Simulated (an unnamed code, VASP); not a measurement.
# H6OF4: VASP beside the unnamed code

File INCAR:

```
PREC = Accurate ; ENCUT = 520
EDIFF = 1E-8 ; ISMEAR = -1
SIGMA = 0.02 ; LREAL = Auto
LASPH = True ; NELM = 60
ALGO = Normal ; ISIF = 2
LWAVE = False ; LCHARG = False
GGA = PS ; LEFG = True
NBANDS = 57
```

Contents of KPOINTS:

```
regular mesh
0
Gamma
  5 4 4
```

Contents of POSCAR:

```
H6OF4
1.0
    5.3863785536      0.0000000000      0.0000000000
   -1.8621073365      5.8231008968      0.0000000000
   -2.6705495542     -2.3346964246      5.7941114223
H O F
12 2 8
Direct
    0.5664543100      0.7708499500      0.0026541400
    0.4335456900      0.2291500500      0.9973458600
    0.4007563500      0.5265761700      0.7609322100
    0.5992436500      0.4734238300      0.2390677900
    0.7255346500      0.7605585700      0.8384033200
    0.2744653500      0.2394414300      0.1615966800
    0.6074980000      0.1804063500      0.7493273500
    0.3925020000      0.8195936500      0.2506726500
    0.8797614900      0.3077802900      0.6049609900
    0.1202385100      0.6922197100      0.3950390100
    0.9128552000      0.8097862300      0.6145863400
    0.0871448000      0.1902137700      0.3854136600
    0.5994036500      0.6614572600      0.8937798000
    0.4005963500      0.3385427400      0.1062202000
    0.5334343400      0.0991417700      0.8384452300
    0.4665656600      0.9008582300      0.1615547700
    0.6978727400      0.3087790400      0.6199646600
    0.3021272600      0.6912209600      0.3800353400
    0.1146007000      0.3194591800      0.5870931000
    0.8853993000      0.6805408200      0.4129069000
    0.0721834100      0.0979506300      0.2379262000
    0.9278165900      0.9020493700      0.7620738000
```

Input for the unnamed code:

```yaml
crystal:
  lattice:
    - [5.3863785536, 0.0, 0.0]
    - [-1.8621073365, 5.8231008968, 0.0]
    - [-2.6705495542, -2.3346964246, 5.7941114223]
  atoms:
    - { symbol: H, position: [0.56645431, 0.77084995, 0.00265414] }
    - { symbol: H, position: [0.43354569, 0.22915005, 0.99734586] }
    - { symbol: H, position: [0.40075635, 0.52657617, 0.76093221] }
    - { symbol: H, position: [0.59924365, 0.47342383, 0.23906779] }
    - { symbol: H, position: [0.72553465, 0.76055857, 0.83840332] }
    - { symbol: H, position: [0.27446535, 0.23944143, 0.16159668] }
    - { symbol: H, position: [0.607498, 0.18040635, 0.74932735] }
    - { symbol: H, position: [0.392502, 0.81959365, 0.25067265] }
    - { symbol: H, position: [0.87976149, 0.30778029, 0.60496099] }
    - { symbol: H, position: [0.12023851, 0.69221971, 0.39503901] }
    - { symbol: H, position: [0.9128552, 0.80978623, 0.61458634] }
    - { symbol: H, position: [0.0871448, 0.19021377, 0.38541366] }
    - { symbol: O, position: [0.59940365, 0.66145726, 0.8937798] }
    - { symbol: O, position: [0.40059635, 0.33854274, 0.1062202] }
    - { symbol: F, position: [0.53343434, 0.09914177, 0.83844523] }
    - { symbol: F, position: [0.46656566, 0.90085823, 0.16155477] }
    - { symbol: F, position: [0.69787274, 0.30877904, 0.61996466] }
    - { symbol: F, position: [0.30212726, 0.69122096, 0.38003534] }
    - { symbol: F, position: [0.1146007, 0.31945918, 0.5870931] }
    - { symbol: F, position: [0.8853993, 0.68054082, 0.4129069] }
    - { symbol: F, position: [0.07218341, 0.09795063, 0.2379262] }
    - { symbol: F, position: [0.92781659, 0.90204937, 0.7620738] }
kpoints:
  mp_grid: { grid: [5, 4, 4] }
scf:
  occupations: { method: fermi_dirac, width: 0.02 }
hamiltonian:
  xc: pbesol
  pseudopotentials: { kind: paw }
output:
  forces: true
  stress: true
  populations: true
  efg:
    quadrupole_moments_barn: { H: 0.00285783, O: -0.02558 }
    contact_densities: true
```

Alike in both runs: task electric field gradients; functional PBEsol; k mesh 5 × 4 × 4; occupations fermi-dirac, width 0.02 eV; no spin polarisation.

```csv
,VASP,unnamed code
version,VASP 6.6.1,unnamed code
potentials or method,"VASP PAW PBE potentials, release 64 (H, O, F)","plane-wave PAW, scalar-relativistic"
plane-wave cutoff (eV),520,420
valence electrons in the cell,80,80
```

|  | VASP | unnamed code | unnamed code less VASP |
| --- | --- | --- | --- |
| gap on the k mesh at the Fermi level (eV) | 7.49 | 7.52 | +0.021 |
| pressure (GPa) | 2.2 | 2.4 | +0.19 |
| traceless stress, the component that is largest in VASP (GPa) | -0.74 | -0.45 | +0.285 |
| rms of the force components (eV/Å) | 0.312 | 0.251 | -0.0615 |
| size of Vzz on the site where it differs most (V/Å²) | 131.1 | 134.3 | +3.23 |

VASP's potentials were made for PBE, not for PBEsol. Atom by atom the forces differ by 0.077 eV/Å (rms over components). The functional is the same, so the differences come from potentials, cutoffs and numerics.

Run times:

|  | VASP | unnamed code |
| --- | --- | --- |
| wall time | not given | 24 s |
| run on | 1 core | 1 thread |
| processor | Intel Xeon 8259CL | Intel Xeon Platinum 8488C (Sapphire Rapids) |
| launch command | `mpirun -np 1 vasp_std > vasp.out` | `dft run input.yaml --threads 1 --pin off --max-ram 2560MiB --backend cpu --events-out ev --progress --plain --runs-dir out` |

Each time is that of a single run on a shared host, so it is rough. A run may also have computed things that aren't shown. The unnamed code was a development build.
